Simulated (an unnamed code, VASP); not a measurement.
# One calculation of Si2B, two programs

The input INCAR:

```
SYSTEM = Si2B
PREC = Accurate
ENCUT = 520
EDIFF = 1E-7
ISMEAR = 0
SIGMA = 0.1
LREAL = .FALSE.
LASPH = .TRUE.
NELM = 60
ALGO = Normal
ISIF = 2
LWAVE = .FALSE.
LCHARG = .TRUE.
GGA = PE
LELF = .TRUE.
LVHAR = .TRUE.
NBANDS = 12
```

KPOINTS

```
Automatic mesh
0
G
  6 6 4
  0 0 0
```

File POSCAR:

```
Si2B
1.0
    2.7669564800      0.0000000000      0.0000000000
   -1.3834782400      2.3962546100      0.0000000000
    0.0000000000      0.0000000000      4.5721551300
Si B
2 1
Direct
    0.3333333300      0.6666666700      0.3328465500
    0.6666666700      0.3333333300      0.6671534500
    0.0000000000      0.0000000000      0.0000000000
```

Input for the unnamed code:

```yaml
crystal:
  lattice:
    - [2.76695648, 0.0, 0.0]
    - [-1.38347824, 2.39625461, 0.0]
    - [0.0, 0.0, 4.57215513]
  atoms:
    - { symbol: Si, position: [0.33333333, 0.66666667, 0.33284655] }
    - { symbol: Si, position: [0.66666667, 0.33333333, 0.66715345] }
    - { symbol: B, position: [0.0, 0.0, 0.0] }
basis:
  ecutwfc: 420
kpoints:
  mp_grid: { grid: [6, 6, 4] }
hamiltonian:
  xc: pbe
scf:
  occupations: { method: gaussian, width: 0.1 }
  lower_state_search: "off"
output:
  forces: true
  stress: true
  eigenvalues: true
```

Alike in both runs: task single point; functional PBE; k mesh 6 × 6 × 4; occupations gaussian, width 0.1 eV; no spin polarisation.

|  | VASP | unnamed code |
| --- | --- | --- |
| version | VASP 6.6.1 | unnamed code |
| potentials or method | VASP PAW PBE potentials, release 64 (Si, B) | scalar-relativistic, plane waves, PAW |
| plane-wave cutoff (eV) | 520 | 420 |
| valence electrons in the cell | 11 | 11 |

The unnamed code gave:

- gap on the k mesh at the Fermi level (eV): none
- rms of the force components (eV/Å): 2.559

Q: Which values does VASP return?

A: gap on the k mesh at the Fermi level (eV): none; rms of the force components (eV/Å): 2.548.

Atom by atom the forces differ by 0.011 eV/Å (rms over components). A gap of «none» marks a metal or a gap that the smearing closes. With one functional, cell and mesh, what is left measures potentials, basis and numerics.

The k mesh is coarse, so the values compare programs but aren't converged.

Cost of the runs:

- unnamed code: 0.61 s of wall time on 1 thread of an Arm Neoverse V2, started by `dft run input.yaml --threads 1 --pin off --max-ram 2048MiB --backend cpu --events-out ev --progress --plain --runs-dir out`.

Each run was timed once on a host shared with other jobs, which can slow it. A run may also have computed things that aren't shown. The unnamed code was a development build. These times show the scale of the cost.
